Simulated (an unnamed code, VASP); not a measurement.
One calculation of BeAl7, two programs

Contents of INCAR:

```
  PREC = Accurate
  ENCUT = 600
  EDIFF = 1E-6
  ISMEAR = 0
  SIGMA = 0.1
  LREAL = False
  LASPH = True
  NELM = 80
  ALGO = Normal
  ISIF = 3
  LWAVE = False
  LCHARG = False
  GGA = PE
  IBRION = 2
  NSW = 90
  EDIFFG = -0.04
```

The input KPOINTS:

```
regular mesh
0
Gamma
  4 4 4
```

Contents of POSCAR:

```
BeAl7
1.0
    5.3306106900      0.0000000000      0.0000000000
    0.0000000000      5.3306106900      0.0000000000
    0.0000000000      0.0000000000      5.3306106900
Be Al
1 7
Direct
    0.0000000000      0.0000000000      0.0000000000
    0.2526152100      0.2526152100      0.2526152100
    0.0000000000      0.5000000000      0.5000000000
    0.5000000000      0.5000000000      0.0000000000
    0.5000000000      0.0000000000      0.5000000000
    0.7473847900      0.2526152100      0.7473847900
    0.7473847900      0.7473847900      0.2526152100
    0.2526152100      0.7473847900      0.7473847900
```

Input for the unnamed code:

```yaml
crystal:
  lattice:
    - [5.33061069, 0.0, 0.0]
    - [0.0, 5.33061069, 0.0]
    - [0.0, 0.0, 5.33061069]
  atoms:
    - { symbol: Be, position: [0.0, 0.0, 0.0] }
    - { symbol: Al, position: [0.25261521, 0.25261521, 0.25261521] }
    - { symbol: Al, position: [0.0, 0.5, 0.5] }
    - { symbol: Al, position: [0.5, 0.5, 0.0] }
    - { symbol: Al, position: [0.5, 0.0, 0.5] }
    - { symbol: Al, position: [0.74738479, 0.25261521, 0.74738479] }
    - { symbol: Al, position: [0.74738479, 0.74738479, 0.25261521] }
    - { symbol: Al, position: [0.25261521, 0.74738479, 0.74738479] }
basis:
  ecutwfc: 420
kpoints:
  mp_grid: { grid: [4, 4, 4] }
hamiltonian:
  xc: pbe
scf:
  occupations: { method: gaussian, width: 0.1 }
  lower_state_search: "off"
output:
  forces: true
  stress: true
  eigenvalues: true
relax:
  adjacent_minimum: "off"
  f_tol: 0.04
  max_steps: 70
  cell: { stress_tol: 0.4 }
```

Change from the starting cell: species swapped into the Si7Ge type (P-43m, No. 215).

Alike in both runs: task relaxation of cell and atoms; functional PBE; k mesh 4 × 4 × 4; occupations gaussian, width 0.1 eV; no spin polarisation.

|  | VASP | unnamed code |
| --- | --- | --- |
| version | VASP 6.6.1 | unnamed code |
| potentials or method | VASP PAW PBE potentials, release 64 (Be, Al), cutoff 600 eV | scalar-relativistic, plane waves, PAW |
| valence electrons in the cell | 23 | 23 |

VASP gave:

* gap on the k mesh at the Fermi level, each at its own relaxed structure (eV): none
* relaxed volume (Å³/atom): 25.14
* relaxed cell length with the largest relative difference (Å): 5.859

What did the unnamed code give for the same quantities?

gap on the k mesh at the Fermi level, each at its own relaxed structure (eV): none; relaxed volume (Å³/atom): 25.03; relaxed cell length with the largest relative difference (Å): 5.850.

A gap of «none» marks a metal or a gap that the smearing closes.

Noted on VASP's run: the volume moved by over 15 %.

Cost of the runs:

|  | unnamed code | VASP |
| --- | --- | --- |
| wall time | 20 s | not given |
| run on | 1 thread | 1 core |
| processor | Arm Neoverse V2 | Intel Xeon Platinum 8559C (Emerald Rapids) |
| launch command | `dft run input.yaml --threads 1 --pin off --max-ram 2048MiB --backend cpu --events-out ev --progress --plain --runs-dir out` | `mpirun -np 1 vasp_std > vasp.out` |

Each run was timed once on a shared host, so it is rough. The unnamed code's time covers its whole relaxation, of 7 steps. The unnamed code was a development build. These times show the scale of the cost.
